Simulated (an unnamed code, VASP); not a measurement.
GaP in VASP and in the unnamed code

```
Ga P
1.0
     0.00000    2.79338    2.65712
     2.79338    0.00000    2.65712
     2.79338    2.79338    0.00000
Ga P
1 1
Cartesian
  0.0000 0.0000 0.0000
  4.1901 4.1901 3.9857
```

Change from the starting cell: strain +0.025 along x and y, -0.025 along z, atoms carried along.

Alike in both runs: task single point; functional r2SCAN; k mesh 8 × 8 × 8; occupations gaussian, width 0.05 eV; no spin polarisation.

|  | VASP | unnamed code |
| --- | --- | --- |
| version | VASP 6.6.1 | unnamed code |
| potentials or method | VASP PAW PBE potentials, release 64 (Ga_d, P) | scalar-relativistic, plane waves, PAW |
| plane-wave cutoff (eV) | 520 | 500 |
| valence electrons in the cell | 18 | 18 |

VASP gave:

* gap on the k mesh at the Fermi level (eV): 1.45
* least direct gap on the mesh (eV): 1.93
* pressure (GPa): -2.1
* traceless stress, the component that is largest in VASP (GPa): 2.48

Q: What did the unnamed code give for the same quantities?

A: gap on the k mesh at the Fermi level (eV): 1.44; least direct gap on the mesh (eV): 1.96; pressure (GPa): -2.0; traceless stress, the component that is largest in VASP (GPa): 2.48.

VASP's potentials were made for PBE, not for r2SCAN. With one functional, cell and mesh, what is left measures potentials, basis and numerics.

How long it took:

|  | VASP | unnamed code |
| --- | --- | --- |
| wall time | not given | 4.2 s |
| run on | 1 core | 2 threads |
| processor | Intel Xeon Platinum 8488C (Sapphire Rapids) | Arm Neoverse V1 |
| launch command | `mpirun -np 1 vasp_std > vasp.out` | `dft run input.yaml --threads 2 --pin off --max-ram 5120MiB --backend cpu --events-out ev --progress --plain --runs-dir out` |

Each run was timed once on a shared host, so it is rough. A run may also have computed things that aren't shown. The unnamed code was a development build. These times show the scale of the cost.
